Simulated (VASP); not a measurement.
Input of a VASP 6.6.1 run:

INCAR

```
SYSTEM = In3Sb
PREC = Accurate
ENCUT = 500
EDIFF = 1E-6
ISMEAR = -1
SIGMA = 0.05
LREAL = .False.
LASPH = .True.
NELM = 120
ALGO = Normal
ISIF = 2
LWAVE = .False.
LCHARG = .False.
GGA = PS
NBANDS = 30
GGA_COMPAT = .False.
```

KPOINTS

```
regular mesh
0
Gamma
  4 4 4
  0 0 0
```

POSCAR

```
In3Sb
1.0
    4.8369620000      0.0000000000      0.0000000000
    0.0000000000      4.8369620000      0.0000000000
    0.0000000000      0.0000000000      4.8369620000
In Sb
3 1
Direct
    0.5000000000      0.5000000000      0.0000000000
    0.5000000000      0.0000000000      0.5000000000
    0.0000000000      0.5000000000      0.5000000000
    0.0000000000      0.0000000000      0.0000000000
```

Potentials or basis: VASP PAW PBE potentials, release 64 (In_d, Sb).

Run with:

```bash
$ cat potpaw_PBE.64/In_d/POTCAR potpaw_PBE.64/Sb/POTCAR > POTCAR
$ mpirun -np 1 vasp_std > vasp.out
```

(1) What does it give for the pressure?

(2) What does it give for the band gap on the k mesh?

## Answers

(1) -3.2 GPa.

(2) zero (bands 22 and 23 overlap by 3.40 eV).

Caveat: the cell stands under tension; the PAW data sets were made with another functional, which shifts forces and pressure a little; spin-orbit coupling is left out, which moves the levels of the heavy elements.

The PBEsol single point behind this (4 atoms in its input) needed 28 s of wall time on one MPI rank of Intel Xeon 8481C. The host was shared with other jobs, which can slow a run.
